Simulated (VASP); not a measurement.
Crystal: MnS.

```
CELL_PARAMETERS angstrom
0.00000 2.55133 2.55133
2.55133 0.00000 2.55133
2.55133 2.55133 0.00000
ATOMIC_POSITIONS crystal
Mn 0.00000 0.00000 0.00000
S 0.50000 0.50000 0.50000
```

Base run:

```yaml
Program: VASP 6.6.1
Functional: r2SCAN
Potentials_or_basis: VASP PAW PBE potentials, release 64 (Mn_pv, S)
Cutoff: 520 eV
k_mesh: 9 × 9 × 9
Occupations: fermi-dirac, width 0.05 eV
Spin: collinear spin, ferromagnetic start
Starting_moments: "[4.0, 0.0] μB"
```

Its results: pressure 5.1 GPa; net moment 4.88 μB per cell; site moments Mn +4.42; S +0.13 μB.

Problem. The run is repeated on the same cell with these changes: functional from r2SCAN to PBE exchange alone. What comes out?

Solution. Pressure 18.5 GPa; net moment 4.74 μB per cell; site moments Mn +4.30; S +0.10 μB.

Caveats: the cell stands under pressure; a cell with one magnetic atom can't hold antiferromagnetic order, which such compounds often take; the PAW data sets were made with another functional, which shifts forces and pressure a little (at least some runs).

Of two timed runs behind this (inputs of 2 atoms), the shorter took 93 s of wall time and the longer 4.1 min, on one MPI rank of virtual AMD Turin. Of these: r2SCAN single point, 4.1 min. Launch command: `mpirun -np 1 vasp_std > vasp.out`. The hosts were shared with other jobs.
